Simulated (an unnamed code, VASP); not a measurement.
Si: VASP beside the unnamed code

```
CELL_PARAMETERS angstrom
4.06780 0.00000 0.00000
-2.03390 3.06189 0.00000
0.00000 0.00000 6.28869
ATOMIC_POSITIONS crystal
Si 0.33333 0.66667 0.06304
Si 0.66667 0.33333 0.56304
Si 0.33333 0.66667 0.43696
Si 0.66667 0.33333 0.93696
```

Change from the starting cell: engineering shear strain xy +0.0000, strain +e along x and -e along y +0.0700.

Alike in both runs: task single point; functional LDA; k mesh 12 × 12 × 6; occupations gaussian, width 0.03 eV; no spin polarisation.

```csv
,VASP,unnamed code
version,VASP 6.6.1,unnamed code
potentials or method,"VASP PAW LDA potentials, release 64 (Si), cutoff 520 eV","scalar-relativistic, plane waves, PAW"
valence electrons in the cell,16,16
```

The unnamed code gave:

| Quantity | Value |
| --- | --- |
| gap on the k mesh at the Fermi level (eV) | none |
| pressure (GPa) | 1.6 |
| traceless stress, the component that is largest in VASP (GPa) | 13.50 |
| rms of the force components (eV/Å) | 0.908 |

Question: What did VASP give for the same quantities?

Answer: gap on the k mesh at the Fermi level (eV): none; pressure (GPa): 1.7; traceless stress, the component that is largest in VASP (GPa): 13.54; rms of the force components (eV/Å): 0.909.

LDA's correlation is that of Perdew and Zunger in VASP and of Perdew and Wang (1992) in the unnamed code. Atom by atom the forces differ by 0.001 eV/Å (rms over components). A gap of «none» marks a metal or a gap that the smearing closes.

Cost of the runs:

|  | VASP | unnamed code |
| --- | --- | --- |
| wall time | not given | 8.2 s |
| run on | 1 core | 2 threads |
| processor | Intel Xeon Platinum 8488C (Sapphire Rapids) | Arm Neoverse N1 |
| launch command | `mpirun -np 1 vasp_std > vasp.out` | `dft run input.yaml --threads 2 --pin off --max-ram 4096MiB --backend cpu --events-out ev --progress --plain --runs-dir out` |

Each time is that of a single run on a shared host, so it is rough. A time includes anything else that the run computed. The unnamed code was a development build. These times show the scale of the cost.
